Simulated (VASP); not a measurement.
# Ti7SnO16 (P1) in VASP: notebook

Ti7SnO16 is run at these levels: r2SCAN, PBEsol; tasks: single point.

Program: VASP 6.6.1. These are calculated values, not measurements. Logs are shortened: lines on timing, memory, paths and dates and some standing lists are left out, and cuts for length are marked.

## Step 1: The cell of the first run

The typed cell holds 72 atoms: a = 9.243 Å, b = 9.248 Å, c = 8.925 Å, α = 90.00°, β = 90.00°, γ = 90.00°.

## Step 2: Single point, r2SCAN

Contents of POSCAR:

```
Ti7SnO16
1.0
    9.2426230000      0.0000000000      0.0000000000
    0.0000000000      9.2476820000      0.0000000000
    0.0000000000      0.0000000000      8.9247900000
Ti Sn O
21 3 48
Direct
    0.0044230000      0.9962280000      0.0053140000
    0.9982270000      0.9958430000      0.3356960000
    0.9980580000      0.0150630000      0.6698540000
    0.9987740000      0.5024690000      0.9983390000
    0.9964270000      0.4982410000      0.3391760000
    0.0016590000      0.5024360000      0.6692380000
    0.4910560000      0.0032070000      0.0071370000
    0.5061010000      0.0129880000      0.3291900000
    0.5104020000      0.4939010000      0.9955690000
    0.5025910000      0.4972170000      0.3321790000
    0.4882460000      0.4975960000      0.6598610000
    0.2411230000      0.2588850000      0.1686140000
    0.2463400000      0.2493520000      0.4968570000
    0.2502790000      0.2526220000      0.8392280000
    0.2596390000      0.7405420000      0.1733990000
    0.2435390000      0.7578920000      0.4907800000
    0.7552270000      0.2460810000      0.1652910000
    0.7544340000      0.2583850000      0.5037900000
    0.7489160000      0.2506250000      0.8376730000
    0.7461380000      0.7491660000      0.5071500000
    0.7473950000      0.7565110000      0.8267080000
    0.5011740000      0.0014550000      0.6652340000
    0.2472190000      0.7478050000      0.8335310000
    0.7500000000      0.7493670000      0.1663860000
    0.1505510000      0.1553350000      0.9995830000
    0.1511840000      0.1542640000      0.3321140000
    0.1519620000      0.1537720000      0.6655090000
    0.1483130000      0.6482420000      0.0097980000
    0.1522580000      0.6510340000      0.3321390000
    0.1465420000      0.6492480000      0.6559830000
    0.6526990000      0.1544780000      0.9992500000
    0.6528410000      0.1548510000      0.3325570000
    0.6576840000      0.1565350000      0.6655430000
    0.6511220000      0.6460310000      0.9910910000
    0.6487490000      0.6471160000      0.3406500000
    0.6522110000      0.6534400000      0.6665830000
    0.3456210000      0.3478280000      0.9999620000
    0.3444130000      0.3491050000      0.3321190000
    0.3473270000      0.3448280000      0.6659120000
    0.3481960000      0.8507050000      0.0089380000
    0.3452820000      0.8466950000      0.3325020000
    0.3471730000      0.8446900000      0.6569540000
    0.8476070000      0.3465370000      0.0006220000
    0.8477020000      0.3470020000      0.3319540000
    0.8466370000      0.3498490000      0.6654420000
    0.8521380000      0.8500760000      0.9914080000
    0.8530260000      0.8492760000      0.3410560000
    0.8444970000      0.8490090000      0.6654120000
    0.0958550000      0.4007430000      0.1668210000
    0.0958990000      0.4013270000      0.4988580000
    0.0974950000      0.4037020000      0.8316980000
    0.0955220000      0.9045670000      0.1661320000
    0.0975300000      0.9046480000      0.4995060000
    0.0936260000      0.9086080000      0.8313030000
    0.5973220000      0.4013860000      0.1666820000
    0.5966300000      0.4005920000      0.4993340000
    0.5977920000      0.3998770000      0.8317170000
    0.5947160000      0.9080820000      0.1665820000
    0.6011800000      0.8999710000      0.4876860000
    0.5986950000      0.8988670000      0.8427410000
    0.4022310000      0.1001470000      0.1672440000
    0.3985970000      0.1023170000      0.4897980000
    0.3971560000      0.0996780000      0.8409470000
    0.4047390000      0.5974180000      0.1660250000
    0.4009760000      0.5936410000      0.5000760000
    0.4040800000      0.5903040000      0.8319890000
    0.9000360000      0.0967620000      0.1664640000
    0.9030440000      0.1004760000      0.4991430000
    0.9024150000      0.1016260000      0.8311360000
    0.9047050000      0.5911760000      0.1673130000
    0.9009020000      0.5953910000      0.4971090000
    0.9048800000      0.5970730000      0.8335090000
```

Contents of INCAR.step1:

```
SYSTEM = Ti7SnO16
PREC = Accurate ; ENCUT = 770
ISMEAR = -1 ; SIGMA = 0.05
LREAL = Auto ; LASPH = .TRUE.
NELM = 120 ; NBANDS = 333
ISYM = -1 ; GGA = PE
ALGO = Normal ; EDIFF = 1E-5
LWAVE = .TRUE. ; LCHARG = .FALSE.
GGA_COMPAT = .FALSE. ; KPAR = 1
```

Contents of INCAR.step2:

```
SYSTEM = Ti7SnO16
PREC = Accurate ; ENCUT = 770
EDIFF = 1E-6 ; ISMEAR = -1
SIGMA = 0.05 ; LREAL = Auto
LASPH = .TRUE. ; NELM = 120
ALGO = Normal ; ISIF = 2
LWAVE = .FALSE. ; LCHARG = .FALSE.
METAGGA = R2SCAN ; LMIXTAU = .TRUE.
NBANDS = 333 ; ISYM = -1
ISTART = 1 ; GGA_COMPAT = .FALSE.
KPAR = 1
```

Contents of KPOINTS:

```
explicit points
1
Reciprocal
  0.25000000   0.25000000   0.25000000 1
```

Potentials or basis: VASP PAW PBE potentials, release 64 (Ti_sv, Sn_d, O).

On the command line:

```console
> cat potpaw_PBE.64/Ti_sv/POTCAR potpaw_PBE.64/Sn_d/POTCAR potpaw_PBE.64/O/POTCAR > POTCAR
> cp INCAR.step1 INCAR
> mpirun -np 4 vasp_std > vasp.out
> cp INCAR.step2 INCAR
> mpirun -np 4 vasp_std > vasp.out
```

OUTCAR:

```text
SYSTEM = Ti7SnO16
   PREC = Accurate
   ENCUT = 770
   EDIFF = 1E-6
   ISMEAR = -1
   LREAL = Auto
   LASPH = .TRUE.
   NELM = 120
   ISIF = 2
   METAGGA = R2SCAN
   ISYM = -1
   ISTART = 1

 ion  position               nearest neighbor table
   1  0.004  0.996  0.005-  52 1.87  54 1.94  46 1.96  67 1.97  25 2.00  69 2.06
   2  0.998  0.996  0.336-  47 1.91  53 1.92  52 1.95  68 1.96  67 1.99  26 2.04
   3  0.998  0.015  0.670-  69 1.87  27 1.92  68 1.93  54 1.96  53 2.05  48 2.09
   4  0.999  0.502  0.998-  72 1.92  70 1.92  28 1.93  51 1.97  49 1.99  43 2.01
   5  0.996  0.498  0.339-  71 1.89  50 1.92  70 1.95  44 1.96  49 2.01  29 2.02
   6  0.002  0.502  0.669-  30 1.91  72 1.93  51 1.93  50 1.99  71 1.99  45 2.01
   7  0.491  0.003  0.007-  61 1.88  58 1.93  40 1.93  63 1.94  60 2.02  31 2.05   8 2.88  22 3.05

   8  0.506  0.013  0.329-  32 1.89  61 1.91  58 1.93  62 1.93  59 1.97  41 2.14   7 2.88  22 3.00

   9  0.510  0.494  0.996-  57 1.88  34 1.92  55 1.93  66 1.97  37 2.04  64 2.05
  10  0.503  0.497  0.332-  55 1.93  35 1.94  56 1.94  64 1.97  65 1.98  38 2.00
  11  0.488  0.498  0.660-  65 1.86  39 1.92  66 1.92  56 1.96  57 2.05  36 2.09
  12  0.241  0.259  0.169-  49 1.88  38 1.93  26 1.94  37 1.97  25 1.97  61 2.09
  13  0.246  0.249  0.497-  26 1.93  27 1.95  62 1.96  38 1.96  50 1.98  39 1.98
  14  0.250  0.253  0.839-  37 1.90  25 1.93  63 1.96  39 1.98  51 1.99  27 2.02
  15  0.260  0.741  0.173-  64 1.89  41 1.90  29 1.92  40 1.97  28 1.98  52 2.15  16 2.84  23 3.04

  16  0.244  0.758  0.491-  41 1.89  53 1.92  29 1.92  42 1.94  30 2.00  65 2.11  15 2.84  23 3.06

  17  0.755  0.246  0.165-  67 1.92  43 1.94  31 1.95  44 1.95  32 1.96  55 2.05
  18  0.754  0.258  0.504-  45 1.88  44 1.94  33 1.94  56 1.96  68 2.01  32 2.03
  19  0.749  0.251  0.838-  31 1.91  43 1.93  33 1.96  57 1.96  69 1.98  45 2.01
  20  0.746  0.749  0.507-  36 1.89  48 1.92  59 1.94  35 1.98  47 2.01  71 2.02  21 2.85  24 3.04

  21  0.747  0.757  0.827-  48 1.90  60 1.91  36 1.93  46 1.96  34 2.00  72 2.07  20 2.85  24 3.03

  22  0.501  0.001  0.665-  42 2.03  33 2.04  63 2.05  62 2.05  60 2.05  59 2.06   8 3.00   7 3.05
                            23 3.64
  23  0.247  0.748  0.834-  42 2.03  28 2.04  30 2.05  66 2.06  54 2.06  40 2.06  15 3.04  16 3.06
                            22 3.64
  24  0.750  0.749  0.166-  70 2.05  35 2.05  47 2.05  34 2.05  46 2.05  58 2.05  21 3.03  20 3.04

  25  0.151  0.155  1.000-  14 1.93  12 1.97   1 2.00
  26  0.151  0.154  0.332-  13 1.93  12 1.94   2 2.04
  27  0.152  0.154  0.666-   3 1.92  13 1.95  14 2.02
  28  0.148  0.648  0.010-   4 1.93  15 1.98  23 2.04
  29  0.152  0.651  0.332-  15 1.92  16 1.92   5 2.02
  30  0.147  0.649  0.656-   6 1.91  16 2.00  23 2.05
[... 40 lines left out ...]
  71  0.901  0.595  0.497-   5 1.89   6 1.99  20 2.02
  72  0.905  0.597  0.834-   4 1.92   6 1.93  21 2.07

IMPORTANT INFORMATION: All symmetrisations will be switched off!
NOSYMM: (Re-)initialisation of all symmetry stuff for point group C_1.

----------------------------------------------------------------------------------------

                                     Primitive cell

  volume of cell :     762.8271

  direct lattice vectors                    reciprocal lattice vectors
     9.242623000  0.000000000  0.000000000     0.108194395  0.000000000  0.000000000
     0.000000000  9.247682000  0.000000000     0.000000000  0.108135206  0.000000000
     0.000000000  0.000000000  8.924790000     0.000000000  0.000000000  0.112047454

  length of vectors
     9.242623000  9.247682000  8.924790000     0.108194395  0.108135206  0.112047454

  position of ions in fractional coordinates (direct lattice)
     0.004423000  0.996228000  0.005314000
     0.998227000  0.995843000  0.335696000
     0.998058000  0.015063000  0.669854000
     0.998774000  0.502469000  0.998339000
     0.996427000  0.498241000  0.339176000
     0.001659000  0.502436000  0.669238000
[... 64 lines left out ...]
     0.900902000  0.595391000  0.497109000
[... 49 lines left out ...]
   TEBEG  =    0.0;   TEEND  =   0.0 temperature during run
   PSTRESS=    0.0 pullay stress
   NELECT =     582.0000    total number of electrons
   NUPDOWN=      -1.0000    fix difference up-down
   EMIN   =  10.00;   EMAX   =-10.00  energy-range for DOS
   EFERMI =   0.00;   METHOD = LEGACY
   ISMEAR =    -1;   SIGMA  =   0.05  broadening in eV -4-tet -1-fermi 0-gaus
   EFERMI_NEDOS =   21; number of points for ismear=-14 and -15
   IALGO  =     38    algorithm
   IMIX   =      4    mixing-type and parameters
     AMIX     =   0.40;   BMIX     =  1.00
     AMIX_MAG =   1.60;   BMIX_MAG =  1.00
  volume/ion in A,a.u.               =      10.59        71.50
  Fermi-wavevector in a.u.,A,eV,Ry     =   1.495916  2.826871 30.446624  2.237764
  Thomas-Fermi vector in A             =   2.607999
   LORBIT       =      0    0 simple, 1 ext, 2 COOP (PROOUT), +10 PAW based schemes
   METAGGA = R2SCAN    functional components
   LHFCALC =     F    Hartree Fock is set to
   AEXX    =    0.0000 exact exchange contribution
   IVDW    =     0    specifies the selected vdW correction
   LEPSILON=     F    determine dielectric tensor
   LRPA    =     F    only Hartree local field effects (RPA)
 non-spin polarized calculation
  energy-cutoff  :      770.00
  volume of cell :      762.83
 maximum number of plane-waves:     36993
 NGX is ok and might be reduce to    84

 number of electron     582.0000005 magnetization

 Free energy of the ion-electron system (eV)
  ---------------------------------------------------
  ext. energy  EPLUGINS =         0.00000000
  ---------------------------------------------------
  free energy    TOTEN  =      -859.16029940 eV

  energy without entropy =     -859.16029940  energy(sigma->0) =     -859.16029940

 E-fermi :   5.8428     XC(G=0): -12.1330

 val. band max:        4.5370458460   @ k =   0.2500   0.2500   0.2500
 cond. band min:       7.2426272812   @ k =   0.2500   0.2500   0.2500
 fundamental gap:      2.7055814351
 Fermi energy:         5.8427612073

 k-point     1 :       0.2500    0.2500    0.2500
  band No.  band energies     occupation
      1     -54.4094      2.00000
      2     -54.3800      2.00000
      3     -54.3703      2.00000
      4     -54.3673      2.00000
      5     -54.3635      2.00000
      6     -54.3526      2.00000
[... 295 lines left out ...]
    302       7.5749      0.00000
    303       7.6006      0.00000
 [bands above 303 left out]

------------------------ aborting loop because EDIFF is reached ----------------------------------------

  FORCE on cell =-STRESS in cart. coord.  units (eV):
  Direction    XX          YY          ZZ          XY          YZ          ZX
  --------------------------------------------------------------------------------------
  -------------------------------------------------------------------------------------
  Total        9.6113353      9.5994987     18.3808477     -1.2126635      0.5463524      0.3951169
  in kB       20.1868324     20.1619719     38.6055715     -2.5469755      1.1475122      0.8298700
  external PRESSURE =      26.3181253 kB  Pullay stress =       0.0000000 kB

 VOLUME and BASIS-vectors are now :
 -----------------------------------------------------------------------------
  energy-cutoff  :      770.00
  volume of cell :      762.83
      direct lattice vectors                 reciprocal lattice vectors
     9.242623000  0.000000000  0.000000000     0.108194395  0.000000000  0.000000000
     0.000000000  9.247682000  0.000000000     0.000000000  0.108135206  0.000000000
     0.000000000  0.000000000  8.924790000     0.000000000  0.000000000  0.112047454

 POSITION                                       TOTAL-FORCE (eV/Angst)
 -----------------------------------------------------------------------------------
      0.04088      9.21280      0.04743        -0.044909      0.075757     -0.142430
      9.22624      9.20924      2.99602         0.016465      0.073011     -0.018497
      9.22467      0.13930      5.97831        -0.001860     -0.138560     -0.054528
      9.23129      4.64667      8.90997         0.002911     -0.055041      0.090401
      9.20960      4.60757      3.02707         0.052805      0.006945     -0.134167
      0.01533      4.64637      5.97281        -0.034494     -0.029933     -0.100302
[... 64 lines left out ...]
      8.32670      5.50599      4.43659        -0.062161      0.059617      0.062450
      8.36346      5.52154      7.43889        -0.084413      0.084708     -0.016502
 -----------------------------------------------------------------------------------
    total drift:                               -0.008831     -0.000207     -0.065982

  FREE ENERGIE OF THE ION-ELECTRON SYSTEM (eV)
  ---------------------------------------------------
  free  energy   TOTEN  =      -859.1602994040 eV

  energy  without entropy=     -859.1602994040  energy(sigma->0) =     -859.16029940
```

Run time: 43 min. Hardware: 4 MPI ranks of Intel Xeon Platinum 8259CL at 2.50GHz (Skylake/Cascade Lake), shared host; peak memory 0.58 GiB.

What came out:

```
Free energy            : -859.1603 eV
Pressure               : 2.6 GPa
Largest force          : 0.227 eV/Å
Band gap on the k mesh : 2.71 eV
```

Forces in eV/Å, atoms in the order of the input:
```
Ti  -0.045  0.076 -0.142
Ti   0.016  0.073 -0.018
Ti  -0.002 -0.139 -0.055
Ti   0.003 -0.055  0.090
Ti   0.053  0.007 -0.134
Ti  -0.034 -0.030 -0.100
Ti   0.081 -0.015 -0.104
Ti  -0.075 -0.113  0.061
Ti  -0.111  0.033  0.017
Ti  -0.045 -0.005  0.019
Ti   0.128 -0.004  0.117
Ti   0.082 -0.096 -0.032
Ti   0.011  0.026  0.018
Ti  -0.033 -0.014 -0.096
Ti  -0.101  0.077 -0.140
Ti   0.039 -0.101  0.186
Ti  -0.048  0.045  0.035
Ti  -0.039 -0.069 -0.072
Ti   0.027  0.013 -0.104
Ti   0.051 -0.012 -0.219
Ti   0.049 -0.089  0.167
Sn  -0.010 -0.001 -0.014
Sn  -0.007  0.013 -0.037
Sn  -0.001 -0.002  0.009
O   -0.057 -0.045  0.034
O   -0.076 -0.065 -0.001
O    0.018 -0.002  0.032
O    0.079  0.079 -0.141
O   -0.070 -0.051  0.001
O    0.081  0.064  0.146
O   -0.063 -0.069  0.027
O    0.031  0.016  0.030
O   -0.159 -0.150  0.015
O    0.067  0.094  0.125
O    0.068  0.063 -0.130
O   -0.083 -0.085  0.015
O    0.059  0.060  0.033
O    0.045  0.057  0.013
O   -0.001  0.002  0.003
O   -0.043 -0.071 -0.149
O    0.110  0.092 -0.015
O    0.070  0.089  0.155
O    0.036  0.061 -0.008
O    0.032  0.043  0.011
O    0.090  0.072  0.065
O   -0.060 -0.052  0.126
O   -0.099 -0.077 -0.123
O    0.079  0.089  0.008
O   -0.016  0.008  0.006
O    0.033 -0.049  0.033
O    0.043 -0.034  0.033
O    0.106 -0.119  0.056
O   -0.001  0.009  0.053
O    0.155 -0.147  0.008
O    0.096 -0.066 -0.008
O    0.036 -0.038  0.005
O    0.043 -0.054 -0.053
O    0.158 -0.154  0.004
O   -0.064  0.087  0.162
O   -0.081  0.095 -0.133
O   -0.108  0.116  0.015
O    0.069 -0.057  0.162
O    0.057 -0.039 -0.153
O    0.036 -0.033 -0.024
O   -0.098  0.079 -0.070
O   -0.159  0.152  0.017
O   -0.010 -0.002  0.017
O   -0.060  0.063  0.000
O   -0.064  0.051  0.088
O   -0.166  0.154  0.013
O   -0.062  0.060  0.062
O   -0.084  0.085 -0.017
```

Levels at points of the mesh, in eV from the valence-band top:
```tsv
k point	band 287	band 288	band 289	band 290	band 291	band 292	band 293	band 294	band 295	band 296
(0.25, 0.25, 0.25)	-0.53	-0.44	-0.38	-0.34	0.00	2.71	2.73	2.79	2.82	2.86
```

Caveat: the PAW data sets were made with another functional, which shifts forces and pressure a little; spin-orbit coupling is left out, which moves the levels of the heavy elements; a shifted mesh leaves out Γ, where band edges can lie. A k mesh can miss the band edges.

## Step 3: Single point, PBEsol

Contents of INCAR:

```
SYSTEM = Ti7SnO16
PREC     = Accurate       ! precision mode
ENCUT    = 600            ! plane-wave cutoff, eV
EDIFF    = 1E-6           ! SCF threshold, eV
ISMEAR   = -1             ! smearing method
SIGMA    = 0.05           ! smearing width, eV
LREAL    = Auto         
LASPH    = .TRUE.         ! aspherical terms in the spheres
NELM     = 120            ! most SCF steps
ALGO     = Normal         ! electronic algorithm
ISIF     = 2              ! what is computed and relaxed
LWAVE    = .FALSE.        ! write WAVECAR
LCHARG   = .TRUE.         ! write CHGCAR
GGA      = PS             ! functional
LELF     = .TRUE.         ! ELF
LVHAR    = .TRUE.       
ISYM     = 0            
NBANDS   = 333            ! bands
GGA_COMPAT= .FALSE.      
NCORE    = 4
```

Contents of KPOINTS:

```
Automatic mesh
0
Gamma
  1 1 1
  0.25 0.25 0.25
```

Edit POSCAR of step 2 so:

```diff
@@ -2,5 +2,5 @@
 1.0
-    9.2426230000      0.0000000000      0.0000000000
-    0.0000000000      9.2476820000      0.0000000000
-    0.0000000000      0.0000000000      8.9247900000
+    9.2426228783      0.0000000000      0.0000000000
+    0.0000000000      9.2476824783      0.0000000000
+    0.0000000000      0.0000000000      8.9247896713
 Ti Sn O
```

Potentials or basis: VASP PAW PBE potentials, release 64 (Ti_sv, Sn_d, O).

On the command line:

```console
> cat potpaw_PBE.64/Ti_sv/POTCAR potpaw_PBE.64/Sn_d/POTCAR potpaw_PBE.64/O/POTCAR > POTCAR
> mpirun -np 4 vasp_std > vasp.out
```

Run time: 10 min. Hardware: 4 MPI ranks of Intel Xeon Platinum 8488C (Sapphire Rapids), shared host; peak memory 0.47 GiB.

It converged, with:

| Property | Result |
| --- | --- |
| Free energy | -647.6752 eV |
| Pressure | 0.5 GPa |
| Largest force | 0.084 eV/Å |
| Band gap on the k mesh | 2.20 eV |

Forces in eV/Å, atoms in the order of the input:
```
Ti  -0.011  0.017 -0.018
Ti  -0.022  0.027 -0.012
Ti   0.019 -0.033 -0.019
Ti   0.009 -0.003 -0.002
Ti   0.011 -0.001 -0.024
Ti  -0.002 -0.006 -0.049
Ti   0.021 -0.014 -0.008
Ti  -0.001 -0.020 -0.019
Ti  -0.030  0.025  0.014
Ti  -0.004 -0.012 -0.016
Ti   0.026 -0.016  0.046
Ti   0.017 -0.029 -0.001
Ti  -0.005  0.016 -0.011
Ti  -0.017  0.001 -0.012
Ti  -0.029  0.033 -0.047
Ti   0.024 -0.025  0.025
Ti  -0.015  0.017  0.008
Ti  -0.013 -0.018 -0.035
Ti   0.011  0.004 -0.008
Ti   0.014 -0.025 -0.078
Ti   0.032 -0.023  0.055
Sn  -0.008 -0.005 -0.011
Sn  -0.006  0.001 -0.009
Sn   0.002  0.002  0.004
O   -0.032 -0.029 -0.004
O   -0.021 -0.033 -0.006
O   -0.003 -0.009  0.006
O   -0.021 -0.027  0.045
O   -0.047 -0.028  0.000
O   -0.011 -0.014 -0.001
O   -0.027 -0.036 -0.008
O   -0.012 -0.008  0.008
O   -0.015 -0.017  0.007
O   -0.026 -0.016 -0.026
O   -0.019 -0.011  0.038
O   -0.035 -0.040  0.006
O    0.031  0.028  0.009
O    0.026  0.035  0.002
O    0.020  0.006 -0.005
O    0.016  0.016  0.016
O    0.050  0.033 -0.001
O    0.019  0.019 -0.018
O    0.018  0.028 -0.004
O    0.021  0.011 -0.011
O    0.027  0.026  0.034
O    0.020  0.025 -0.043
O    0.015  0.013  0.026
O    0.042  0.029 -0.002
O   -0.007  0.015 -0.001
O    0.000 -0.026  0.021
O    0.020  0.000  0.011
O    0.046 -0.034  0.027
O   -0.013  0.008  0.027
O    0.002 -0.009 -0.007
O    0.023 -0.023  0.010
O    0.016  0.003  0.004
O    0.009 -0.021 -0.025
O    0.008 -0.011 -0.001
O   -0.007  0.012  0.023
O   -0.015  0.015 -0.002
O   -0.039  0.050  0.015
O   -0.008  0.003  0.026
O   -0.007  0.012 -0.015
O    0.030 -0.023 -0.002
O   -0.036  0.031 -0.032
O    0.000  0.003  0.011
O    0.007 -0.013  0.012
O   -0.007  0.025 -0.009
O   -0.022  0.017  0.032
O   -0.007  0.007  0.006
O   -0.014  0.022  0.026
O   -0.040  0.024  0.006
```

Stress tensor (GPa, compression positive):
```
 0.38 -0.13  0.00
-0.13  0.38  0.03
 0.00  0.03  0.65
```

Levels at points of the mesh, in eV from the valence-band top:
```
           k point  band 288  band 289  band 290  band 291  band 292  band 293  band 294  band 295
(0.25, 0.25, 0.25)     -0.44     -0.38     -0.34      0.00      2.26      2.28      2.34      2.37
```

Caveat: the PAW data sets were made with another functional, which shifts forces and pressure a little; spin-orbit coupling is left out, which moves the levels of the heavy elements; a shifted mesh leaves out Γ, where band edges can lie. A k mesh can miss the band edges.
